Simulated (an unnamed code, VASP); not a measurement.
## NaCaI3: VASP beside the unnamed code

```
CELL_PARAMETERS angstrom
6.24604 0.00000 0.00000
0.00000 6.24604 0.00000
0.00000 0.00000 6.24604
ATOMIC_POSITIONS crystal
Na 0.00000 0.00000 0.00000
Ca 0.50000 0.50000 0.50000
I 0.50000 0.50000 0.00000
I 0.50000 0.00000 0.50000
I 0.00000 0.50000 0.50000
```

Alike in both runs: task single point; functional r2SCAN; k mesh 4 × 4 × 4; no spin polarisation.

```csv
,VASP,unnamed code
version,VASP 6.6.1,unnamed code
potentials or method,"VASP PAW PBE potentials, release 64 (Na_pv, Ca_sv, I)","plane waves, PAW"
plane-wave cutoff (eV),520,500
occupations,"gaussian, width 0.01 eV",fixed
valence electrons in the cell,38,70
```

```tsv
	VASP	unnamed code	unnamed code less VASP
gap on the k mesh at the Fermi level (eV)	3.10	3.10	+0.002
pressure (GPa)	-0.8	-0.8	-0.05
```

VASP's potentials were made for PBE, not for r2SCAN. VASP's potentials hold 38 valence electrons a cell and the unnamed code's 70, so a difference there can come from the potentials and not from the codes.

Spin-orbit coupling is off throughout.

How long it took:

- unnamed code: 6 s of wall time on 2 threads of an Arm Neoverse V2, started by `dft run input.yaml --threads 2 --pin off --max-ram 3686MiB --backend cpu --events-out ev --progress --plain --runs-dir out`.

Each run was timed once on a host shared with other jobs, which can slow it. A run may also have computed things that aren't shown. The unnamed code was a development build.
